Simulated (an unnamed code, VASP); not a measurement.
Two plane-wave programs on AlO2

The input INCAR:

```
SYSTEM = AlO2
  PREC = Accurate
  ENCUT = 910
  EDIFF = 1E-7
  ISMEAR = 0
  SIGMA = 0.1
  LREAL = .FALSE.
  LASPH = .TRUE.
  NELM = 120
  ALGO = Normal
  ISIF = 3
  LWAVE = .FALSE.
  LCHARG = .FALSE.
  GGA = PE
  IBRION = 2
  NSW = 90
  EDIFFG = -0.04
  GGA_COMPAT = .FALSE.
  NELMIN = 4
```

The input KPOINTS:

```
Automatic mesh
0
G
  4 4 4
  0 0 0
```

Contents of POSCAR:

```
AlO2
1.0
    4.1457144700      0.0000000000      0.0000000000
    0.0000000000      4.1457144700      0.0000000000
    0.0000000000      0.0000000000      3.7484699800
Al O
2 4
Direct
    0.0000000000      0.5000000000      0.0000000000
    0.5000000000      0.0000000000      0.0000000000
    0.2379686900      0.7379686900      0.0000000000
    0.7620313100      0.2620313100      0.0000000000
    0.7379686900      0.7620313100      0.0000000000
    0.2620313100      0.2379686900      0.0000000000
```

Input for the unnamed code:

```yaml
crystal:
  lattice:
    - [4.14571447, 0.0, 0.0]
    - [0.0, 4.14571447, 0.0]
    - [0.0, 0.0, 3.74846998]
  atoms:
    - { symbol: Al, position: [0.0, 0.5, 0.0] }
    - { symbol: Al, position: [0.5, 0.0, 0.0] }
    - { symbol: O, position: [0.23796869, 0.73796869, 0.0] }
    - { symbol: O, position: [0.76203131, 0.26203131, 0.0] }
    - { symbol: O, position: [0.73796869, 0.76203131, 0.0] }
    - { symbol: O, position: [0.26203131, 0.23796869, 0.0] }
basis:
  ecutwfc: 420
kpoints:
  mp_grid: { grid: [4, 4, 4] }
hamiltonian:
  xc: pbe
scf:
  occupations: { method: gaussian, width: 0.1 }
  lower_state_search: "off"
output:
  forces: true
  stress: true
  eigenvalues: true
relax:
  adjacent_minimum: "off"
  f_tol: 0.04
  max_steps: 70
  cell: { stress_tol: 0.4 }
```

Alike in both runs: task relaxation of cell and atoms; functional PBE; k mesh 4 × 4 × 4; occupations gaussian, width 0.1 eV; no spin polarisation.

```csv
,VASP,unnamed code
version,VASP 6.6.1,unnamed code
potentials or method,"VASP PAW PBE potentials, release 64 (Al, O_h), cutoff 910 eV","scalar-relativistic, plane waves, PAW"
valence electrons in the cell,30,30
```

|  | VASP | unnamed code | unnamed code less VASP |
| --- | --- | --- | --- |
| gap on the k mesh at the Fermi level, each at its own relaxed structure (eV) | none | none | - |
| relaxed volume (Å³/atom) | 14.73 | 19.13 | +4.398 |
| relaxed cell length with the largest relative difference (Å) | 3.703 | 4.634 | +0.9309 |

A gap of «none» marks a metal or a gap that the smearing closes. One of these differences is far larger than is usual between the two programs; its cause wasn't traced.

The k mesh is coarse, so the values compare programs but aren't converged. Noted on VASP's run: the cutoff is short for stress, so the pressure is rough; the volume moved by over 15 %.

Time and hardware:

|  | unnamed code | VASP |
| --- | --- | --- |
| wall time | 47 s | not given |
| run on | 1 thread | 1 core |
| processor | Arm Neoverse V1 | Intel Xeon 6975P-C (Granite Rapids) |
| launch command | `dft run input.yaml --threads 1 --pin off --max-ram 2048MiB --backend cpu --events-out ev --progress --plain --runs-dir out` | `mpirun -np 1 vasp_std > vasp.out` |

Each time is that of a single run on a host shared with other jobs, which can slow it. The unnamed code's time covers its whole relaxation, of 19 steps. The unnamed code was a development build.
